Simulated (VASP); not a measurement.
# Nb (I4/mmm) in VASP: further runs, part 2 of 3

VASP 6.6.1. The steps go on from the part before.

### Step 3. Single point, PBEsol

Contents of INCAR:

```
ALGO = Fast ; EDIFF = 1E-7
ENCUT = 520 ; GGA = PS
ISIF = 2 ; ISMEAR = 0
LASPH = True ; LCHARG = False
LREAL = False ; LWAVE = False
NBANDS = 12 ; NELM = 100
PREC = Accurate ; SIGMA = 0.15
```

Contents of KPOINTS:

```
k-points
0
Gamma
  22 22 22
```

Contents of POSCAR:

```
Nb
1.0
    0.0000000000      1.9378905918      2.5192577693
    1.9378905918      0.0000000000      2.5192577693
    1.9378905918      1.9378905918      0.0000000000
Nb
1
Direct
    0.0000000000      0.0000000000      0.0000000000
```

Potentials or basis: VASP PAW PBE potentials, release 64 (Nb_sv).

The run is started by

```sh
$ cat potpaw_PBE.64/Nb_sv/POTCAR > POTCAR
$ mpirun -np 1 vasp_std > vasp.out
```

OUTCAR:

```text
EDIFF = 1E-7
   ENCUT = 520
   GGA = PS
   ISIF = 2
   ISMEAR = 0
   LASPH = True
   LREAL = False
   NELM = 100
   PREC = Accurate

 ion  position               nearest neighbor table
   1  0.000  0.000  0.000-

  LATTYP: Found a body centered tetragonal cell.
 ALAT       =     2.7405911573
 C/A-ratio  =     1.8384776311

  Lattice vectors:

 A1 = (  -1.9378905918,   0.0000000000,   2.5192577693)
 A2 = (   1.9378905918,   0.0000000000,   2.5192577693)
 A3 = (   0.0000000000,   1.9378905918,  -2.5192577693)

Analysis of symmetry for initial positions (statically):
=====================================================================
 Subroutine PRICEL returns:
 Original cell was already a primitive cell.

 Routine SETGRP: Setting up the symmetry group for a
 body centered tetragonal supercell.

 Subroutine GETGRP returns: Found 16 space group operations
 (whereof 16 operations were pure point group operations)
 out of a pool of 16 trial point group operations.

The static configuration has the point symmetry D_4h.

Analysis of symmetry for dynamics (positions and initial velocities):
=====================================================================
 Subroutine PRICEL returns:
 Original cell was already a primitive cell.

 Routine SETGRP: Setting up the symmetry group for a
 body centered tetragonal supercell.

 Subroutine GETGRP returns: Found 16 space group operations
 (whereof 16 operations were pure point group operations)
 out of a pool of 16 trial point group operations.

The dynamic configuration has the point symmetry D_4h.

 Subroutine INISYM returns: Found 16 space group operations
 (whereof 16 operations are pure point group operations),
 and found     1 'primitive' translations

----------------------------------------------------------------------------------------

                                     Primitive cell

  volume of cell :      18.9217

  direct lattice vectors                    reciprocal lattice vectors
     0.000000000  1.937890592  2.519257769    -0.258012502  0.258012502  0.198471155
     1.937890592  0.000000000  2.519257769     0.258012502 -0.258012502  0.198471155
[... 114 lines left out ...]
 non-spin polarized calculation
 RMM-DIIS sequential band-by-band and
 Gauss-broadening in eV      SIGMA  =   0.15
  energy-cutoff  :      520.00
  volume of cell :       18.92
 maximum number of plane-waves:       521
   NGX = 11   NGY = 11   NGZ = 11

 number of electron      13.0000000 magnetization

 Free energy of the ion-electron system (eV)
  ---------------------------------------------------
  ext. energy  EPLUGINS =         0.00000000
  ---------------------------------------------------
  free energy    TOTEN  =       -10.76902734 eV

  energy without entropy =      -10.75651096  energy(sigma->0) =      -10.76276915

 E-fermi :  10.5317     XC(G=0): -12.3548

 val. band max:       10.5314028612   @ k =  -0.4545   0.2273   0.1364
 cond. band min:      10.5318912162   @ k =   0.2727  -0.0000   0.1364
 fundamental gap:      0.0004883550
 Fermi energy:        10.5317349047

 k-point     1 :       0.0000    0.0000    0.0000
  band No.  band energies     occupation
      1     -43.9979      2.00000
      2     -19.5864      2.00000
      3     -19.2402      2.00000
      4     -19.2402      2.00000
      5       4.5376      2.00000
      6       8.9984      2.00000
      7      10.7680      0.02589
      8      12.3085      0.00000
      9      12.3085      0.00000
     10      15.3741      0.00000
     11      23.4451      0.00000
     12      23.4866      0.00000
[... 331 lines left out ...]
 k-point    24 :      -0.4545    0.0455    0.0000
  band No.  band energies     occupation
      1     -43.7681      2.00000
      2     -20.7110      2.00000
      3     -19.7677      2.00000
      4     -19.1923      2.00000
      5       6.9823      2.00000
      6       9.4076      2.00000
      7      12.0158      0.00000
      8      12.2298      0.00000
      9      14.8580      0.00000
     10      15.7115      0.00000
     11      21.5348      0.00000
     12      21.8750      0.00000

 [... further k-points ...]

------------------------ aborting loop because EDIFF is reached ----------------------------------------

  FORCE on cell =-STRESS in cart. coord.  units (eV):
  Direction    XX          YY          ZZ          XY          YZ          ZX
  --------------------------------------------------------------------------------------
  -------------------------------------------------------------------------------------
  Total       -0.9543845     -0.9543845     -1.4334833      0.0000000     -0.0000000      0.0000000
  in kB      -80.8114380    -80.8114380   -121.3786000      0.0000000     -0.0000000      0.0000000
  external PRESSURE =     -94.3338253 kB  Pullay stress =       0.0000000 kB

 VOLUME and BASIS-vectors are now :
 -----------------------------------------------------------------------------
  energy-cutoff  :      520.00
  volume of cell :       18.92
      direct lattice vectors                 reciprocal lattice vectors
     0.000000000  1.937890592  2.519257769    -0.258012502  0.258012502  0.198471155
     1.937890592  0.000000000  2.519257769     0.258012502 -0.258012502  0.198471155
     1.937890592  1.937890592  0.000000000     0.258012502  0.258012502 -0.198471155

 POSITION                                       TOTAL-FORCE (eV/Angst)
 -----------------------------------------------------------------------------------
      0.00000      0.00000      0.00000        -0.000000      0.000000      0.000000
 -----------------------------------------------------------------------------------
    total drift:                                0.000000      0.000000     -0.000000

  FREE ENERGIE OF THE ION-ELECTRON SYSTEM (eV)
  ---------------------------------------------------
  free  energy   TOTEN  =       -10.7690273437 eV

  energy  without entropy=      -10.7565109588  energy(sigma->0) =      -10.76276915
```

stdout:

```text
POSCAR found type information on POSCAR Nb
 POSCAR found :  1 types and       1 ions
 scaLAPACK will be used
 -----------------------------------------------------------------------------
|                                                                             |
|                                                                             |
|     You enforced a specific xc type in the INCAR file but a different       |
|     I HOPE YOU KNOW WHAT YOU ARE DOING!                                     |
|                                                                             |
 -----------------------------------------------------------------------------

 LDA part: xc-table for (Slater+PW92), standard interpolation
 POSCAR, INCAR and KPOINTS ok, starting setup
 FFT: planning ... GRIDC
 FFT: planning ... GRID_SOFT
 FFT: planning ... GRID
 WAVECAR not read
 entering main loop
WARNING in EDDRMM: call to ZHEGV failed, returncode =   6  3      8
WARNING in EDDRMM: call to ZHEGV failed, returncode =   6  3      5
WARNING in EDDRMM: call to ZHEGV failed, returncode =   6  3     12
WARNING in EDDRMM: call to ZHEGV failed, returncode =   8  4     10
WARNING in EDDRMM: call to ZHEGV failed, returncode =   6  3     11
WARNING in EDDRMM: call to ZHEGV failed, returncode =   8  4      6
WARNING in EDDRMM: call to ZHEGV failed, returncode =   6  3      5
WARNING in EDDRMM: call to ZHEGV failed, returncode =   6  3     11
WARNING in EDDRMM: call to ZHEGV failed, returncode =   8  4     10
WARNING in EDDRMM: call to ZHEGV failed, returncode =   6  3     12
```

Wall time 3.5 min (1 thread of Intel Xeon Platinum 8488C (Sapphire Rapids), shared host); peak memory 0.29 GiB.

Results:

| Quantity | Value |
| --- | --- |
| Free energy | -10.7690 eV |
| Pressure | -9.4 GPa |
| Band gap on the k mesh | zero (an odd number of electrons rules out a gap without spin polarisation) |

Stress tensor (GPa, compression positive):
```
 -8.08   0.00   0.00
  0.00  -8.08   0.00
  0.00   0.00 -12.14
```

Caveat: the cell stands under tension; the PAW data sets were made with another functional, which shifts forces and pressure a little.

[end of part 2 of 3]
